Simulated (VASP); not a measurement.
# LiH in VASP: notebook, part 2 of 2

VASP 6.6.1.

## 3. Single point, HSE06

This run uses another cell than the first one, of 9.24 Å³/atom.

Contents of POSCAR:

```
LiH
1.0
    3.2442685758      0.0000000000      0.0000000000
   -1.6221342879      2.8096190034      0.0000000000
    0.0000000000      0.0000000000      4.0530266990
Li H
2 2
Direct
    0.3333333333      0.6666666667     -0.0625000000
    0.6666666667      0.3333333333      0.4375000000
    0.3333333333      0.6666666667      0.4375000000
    0.6666666667      0.3333333333      0.9375000000
```

Contents of INCAR.step1:

```
SYSTEM = LiH
PREC     = Accurate       ! precision mode
ENCUT    = 520            ! plane-wave cutoff, eV
EDIFF    = 1E-5           ! SCF threshold, eV
ISMEAR   = -1             ! smearing method
SIGMA    = 0.02           ! smearing width, eV
LREAL    = .False.        ! projectors in reciprocal space
LASPH    = .True.         ! aspherical terms in the spheres
NELM     = 100            ! most SCF steps
ALGO     = Normal         ! electronic algorithm
ISIF     = 2              ! what is computed and relaxed
LWAVE    = .True.         ! write WAVECAR
LCHARG   = .False.        ! write CHGCAR
NBANDS   = 12             ! bands
GGA      = PE             ! functional
```

Contents of INCAR.step2:

```
SYSTEM = LiH
PREC     = Accurate       ! precision mode
ENCUT    = 520            ! plane-wave cutoff, eV
EDIFF    = 1E-6           ! SCF threshold, eV
ISMEAR   = -1             ! smearing method
SIGMA    = 0.02           ! smearing width, eV
LREAL    = .False.        ! projectors in reciprocal space
LASPH    = .True.         ! aspherical terms in the spheres
NELM     = 100            ! most SCF steps
ALGO     = Normal         ! electronic algorithm
ISIF     = 2              ! what is computed and relaxed
LWAVE    = .False.        ! write WAVECAR
LCHARG   = .False.        ! write CHGCAR
GGA      = PE             ! functional
LHFCALC  = .True.         ! exact exchange
HFSCREEN = 0.2079         ! screening, 1/A
PRECFOCK = Normal       
NBANDS   = 12             ! bands
ISTART   = 1
```

Contents of KPOINTS:

```
Automatic mesh
0
Gamma
  6 6 4
  0 0 0
```

Potentials or basis: VASP PAW PBE potentials, release 64 (Li_sv, H).

Run with:

```bash
> cat potpaw_PBE.64/Li_sv/POTCAR potpaw_PBE.64/H/POTCAR > POTCAR
> cp INCAR.step1 INCAR
> mpirun -np 1 vasp_std > vasp.out
> cp INCAR.step2 INCAR
> mpirun -np 1 vasp_std > vasp.out
```

OUTCAR:

```text
SYSTEM = LiH
   PREC = Accurate
   ENCUT = 520
   EDIFF = 1E-6
   ISMEAR = -1
   LREAL = .False.
   LASPH = .True.
   NELM = 100
   ISIF = 2
   GGA = PE
   LHFCALC = .True.
   HFSCREEN = 0.2079
   PRECFOCK = Normal
   ISTART = 1

 ion  position               nearest neighbor table
   1  0.333  0.667  0.938-
   2  0.667  0.333  0.438-
   3  0.333  0.667  0.438-
   4  0.667  0.333  0.938-

  LATTYP: Found a hexagonal cell.
 ALAT       =     3.2442685758
 C/A-ratio  =     1.2492882769

  Lattice vectors:

 A1 = (   3.2442685758,   0.0000000000,   0.0000000000)
 A2 = (  -1.6221342879,   2.8096190034,   0.0000000000)
 A3 = (   0.0000000000,   0.0000000000,   4.0530266990)

Analysis of symmetry for initial positions (statically):
=====================================================================
 Subroutine PRICEL returns:
 Original cell was already a primitive cell.

 Routine SETGRP: Setting up the symmetry group for a
 hexagonal supercell.

 Subroutine GETGRP returns: Found 24 space group operations
 (whereof  6 operations were pure point group operations)
 out of a pool of 24 trial point group operations.

The static configuration has the point symmetry C_3v.
 The point group associated with its full space group is D_6h.

Analysis of symmetry for dynamics (positions and initial velocities):
=====================================================================
 Subroutine PRICEL returns:
 Original cell was already a primitive cell.

 Routine SETGRP: Setting up the symmetry group for a
 hexagonal supercell.

 Subroutine GETGRP returns: Found 24 space group operations
 (whereof  6 operations were pure point group operations)
 out of a pool of 24 trial point group operations.

The dynamic configuration has the point symmetry C_3v.
[... 134 lines left out ...]
   HFSCREENC=   0.2079 screening length for correlation (either q_TF or 0.3 A-1)
   ENCUTFOCK=  -1.0 apply spherical cutoff to Coloumb kernel
   IVDW    =     0    specifies the selected vdW correction
   LEPSILON=     F    determine dielectric tensor
   LRPA    =     F    only Hartree local field effects (RPA)
 non-spin polarized calculation
  energy-cutoff  :      520.00
  volume of cell :       36.94
 maximum number of plane-waves:      1008
  NGX = 20; NGY = 20; NGZ = 24

 number of electron       8.0000008 magnetization

 Free energy of the ion-electron system (eV)
  ---------------------------------------------------
  ext. energy  EPLUGINS =         0.00000000
  ---------------------------------------------------
  free energy    TOTEN  =       -13.46937269 eV

  energy without entropy =      -13.46937269  energy(sigma->0) =      -13.46937269

 E-fermi :  -0.3942     XC(G=0):  -6.6535

 val. band max:       -0.7800869800   @ k =   0.0000   0.0000   0.0000
 cond. band min:       1.9306719259   @ k =   0.3333   0.3333   0.0000
 fundamental gap:      2.7107589058
 Fermi energy:        -0.3941698402

 k-point     1 :       0.0000    0.0000    0.0000
  band No.  band energies     occupation
      1     -48.4101      2.00000
      2     -48.3472      2.00000
      3      -6.6453      2.00000
      4      -0.7801      2.00000
      5       3.2667      0.00000
      6      11.3104      0.00000
      7      11.3104      0.00000
      8      12.0373      0.00000
      9      13.9997      0.00000
     10      13.9997      0.00000
     11      15.8545      0.00000
     12      18.6409      0.00000
[... 286 lines left out ...]
 k-point    21 :       0.3333    0.3333    0.5000
  band No.  band energies     occupation
      1     -48.3671      2.00000
      2     -48.3671      2.00000
      3      -3.1564      2.00000
      4      -3.1564      2.00000
      5       4.2942      0.00000
      6       4.2942      0.00000
      7       7.4793      0.00000
      8       7.4793      0.00000
      9      15.8754      0.00000
     10      15.8754      0.00000
     11      18.5873      0.00000
     12      18.5873      0.00000

------------------------ aborting loop because EDIFF is reached ----------------------------------------

  FORCE on cell =-STRESS in cart. coord.  units (eV):
  Direction    XX          YY          ZZ          XY          YZ          ZX
  --------------------------------------------------------------------------------------
  -------------------------------------------------------------------------------------
  Total       -0.0283957     -0.0283957     -0.0316857      0.0000000     -0.0000000      0.0000000
  in kB       -1.2314565     -1.2314565     -1.3741393      0.0000000     -0.0000000      0.0000000
  external PRESSURE =      -1.2790174 kB  Pullay stress =       0.0000000 kB

 VOLUME and BASIS-vectors are now :
 -----------------------------------------------------------------------------
  energy-cutoff  :      520.00
  volume of cell :       36.94
      direct lattice vectors                 reciprocal lattice vectors
     3.244268576  0.000000000  0.000000000     0.308235886  0.177960072  0.000000000
    -1.622134288  2.809619003  0.000000000     0.000000000  0.355920144  0.000000000
     0.000000000  0.000000000  4.053026699     0.000000000  0.000000000  0.246729191

 POSITION                                       TOTAL-FORCE (eV/Angst)
 -----------------------------------------------------------------------------------
     -0.00000      1.87308      3.79971        -0.000000     -0.000000     -0.000000
      1.62213      0.93654      1.77320         0.000000      0.000000      0.000000
     -0.00000      1.87308      1.77320        -0.000000      0.000000     -0.000000
      1.62213      0.93654      3.79971        -0.000000     -0.000000     -0.000000
 -----------------------------------------------------------------------------------
    total drift:                                0.000000     -0.000000      0.000030

  FREE ENERGIE OF THE ION-ELECTRON SYSTEM (eV)
  ---------------------------------------------------
  free  energy   TOTEN  =       -13.4693726915 eV

  energy  without entropy=      -13.4693726915  energy(sigma->0) =      -13.46937269
```

OUTCAR.step1:

```text
SYSTEM = LiH
   PREC = Accurate
   ENCUT = 520
   EDIFF = 1E-5
   ISMEAR = -1
   LREAL = .False.
   LASPH = .True.
[... 539 lines left out ...]
      1.62213      0.93654      1.77320         0.000000     -0.000000      0.000000
     -0.00000      1.87308      1.77320        -0.000000      0.000000     -0.000000
      1.62213      0.93654      3.79971         0.000000     -0.000000     -0.000000
 -----------------------------------------------------------------------------------
    total drift:                               -0.000000      0.000000      0.000010

  FREE ENERGIE OF THE ION-ELECTRON SYSTEM (eV)
  ---------------------------------------------------
  free  energy   TOTEN  =       -12.1589308198 eV

  energy  without entropy=      -12.1589308198  energy(sigma->0) =      -12.15893082
```

Run time: 16 min. Hardware: 1 thread of Oxide Virtual Turin-like, shared host; peak memory 0.21 GiB.

What came out:

```yaml
Free_energy: -13.4694 eV
Band_gap_on_the_k_mesh: 2.71 eV (least direct gap 4.05 eV)
```

Levels at points of the mesh, in eV from the valence-band top:
| k point | band 2 | band 3 | band 4 | band 5 | band 6 | band 7 |
| --- | --- | --- | --- | --- | --- | --- |
| (0.00, 0.00, 0.00) | -47.57 | -5.87 | 0.00 | 4.05 | 12.09 | 12.09 |
| (0.50, 0.00, 0.00) | -47.58 | -3.12 | -2.19 | 5.47 | 7.99 | 8.54 |
| (0.00, 0.00, 0.50) | -47.60 | -4.13 | -4.13 | 10.97 | 10.97 | 14.19 |
| (0.50, 0.00, 0.50) | -47.59 | -2.67 | -2.67 | 5.29 | 5.29 | 10.82 |

Caveat: the cutoff is under 1.25 times the usual one of these potentials, so pressure, stress and relaxed cells hold a basis-set (Pulay) error; the structure was generated, so it needn't be the stable form of LiH; the PAW data sets were made with another functional, which shifts forces and pressure a little. A k mesh can miss the band edges.

## 4. Single point, HSE06

Contents of POSCAR:

```
LiH
1.0
    3.2558279323      0.0000000000      0.0000000000
   -1.6279139661      2.8196296997      0.0000000000
    0.0000000000      0.0000000000      4.0684430705
Li H
2 2
Direct
    0.3333333333      0.6666666667     -0.0625093483
    0.6666666667      0.3333333333      0.4374906517
    0.3333333333      0.6666666667      0.4375093483
    0.6666666667      0.3333333333      0.9375093483
```

Contents of INCAR.step1:

```
PREC = Accurate ; ENCUT = 520
EDIFF = 1E-5 ; ISMEAR = 0
SIGMA = 0.01 ; LREAL = False
LASPH = True ; NELM = 100
ALGO = Normal ; ISIF = 2
LWAVE = True ; LCHARG = False
NBANDS = 12 ; GGA = PE
```

Contents of INCAR.step2:

```
PREC = Accurate ; ENCUT = 520
EDIFF = 1E-6 ; ISMEAR = 0
SIGMA = 0.01 ; LREAL = False
LASPH = True ; NELM = 100
ALGO = Normal ; ISIF = 2
LWAVE = False ; LCHARG = False
GGA = PE ; LHFCALC = True
HFSCREEN = 0.2079 ; PRECFOCK = Normal
NBANDS = 12 ; ISTART = 1
```

Contents of KPOINTS:

```
Automatic mesh
0
Gamma
  6 6 4
```

Run with:

```bash
> cat potpaw_PBE.64/Li_sv/POTCAR potpaw_PBE.64/H/POTCAR > POTCAR
> cp INCAR.step1 INCAR
> mpirun -np 1 vasp_std > vasp.out
> cp INCAR.step2 INCAR
> mpirun -np 1 vasp_std > vasp.out
```

Run time: 14 min. Hardware: 1 thread of Oxide Virtual Turin-like, shared host; peak memory 0.21 GiB.

Results (log left out):

```
Free energy            : -13.4691 eV
Band gap on the k mesh : 2.73 eV (least direct gap 4.05 eV)
```

Levels at points of the mesh, in eV from the valence-band top:
```
           k point  band 1  band 2  band 3  band 4  band 5  band 6  band 7  band 8  band 9
(0.00, 0.00, 0.00)  -47.64  -47.58   -5.82    0.00    4.05   12.04   12.04   12.74   14.71
(0.50, 0.00, 0.00)  -47.61  -47.59   -3.09   -2.16    5.46    7.96    8.52    9.84   10.70
(0.00, 0.00, 0.50)  -47.61  -47.61   -4.10   -4.10   10.90   10.90   14.12   14.12   14.12
(0.50, 0.00, 0.50)  -47.60  -47.60   -2.64   -2.64    5.28    5.28   10.78   10.78   12.74
```

Caveat: the cutoff is under 1.25 times the usual one of these potentials, so pressure, stress and relaxed cells hold a basis-set (Pulay) error; the structure was generated, so it needn't be the stable form of LiH; the PAW data sets were made with another functional, which shifts forces and pressure a little. A k mesh can miss the band edges.

## 5. Summary

```tsv
task	level	cell	k mesh	cutoff (eV)	smearing	grid for exact exchange (PRECFOCK)	share of exact exchange	screening parameter	gap on the mesh (eV)
relaxation of cell and atoms	r2SCAN	relaxed from a = 3.256, b = 3.256, c = 4.072 Å, angles 90.0, 90.0, 120.0°, 4 atoms	12 × 12 × 6	600	fermi-dirac 0.02 eV	-	-	-	2.26
single point	HSE06	a = 3.244, b = 3.244, c = 4.053 Å, angles 90.0, 90.0, 120.0°, 4 atoms	6 × 6 × 4	520	fermi-dirac 0.02 eV	Normal	0.25	0.2079 1/Å	2.71
single point	HSE06	a = 3.256, b = 3.256, c = 4.068 Å, angles 90.0, 90.0, 120.0°, 4 atoms	6 × 6 × 4	520	gaussian 0.01 eV	Normal	0.25	0.2079 1/Å	2.73
```

Alike in all rows: potentials or basis VASP PAW PBE potentials, release 64 (Li_sv, H); no spin polarisation.

Caveats: the cutoff is under 1.25 times the usual one of these potentials, so pressure, stress and relaxed cells hold a basis-set (Pulay) error; the structure was generated, so it needn't be the stable form of LiH; the PAW data sets were made with another functional, which shifts forces and pressure a little.

Total energies depend on the potentials used, so only differences within one code and one set of settings carry meaning.
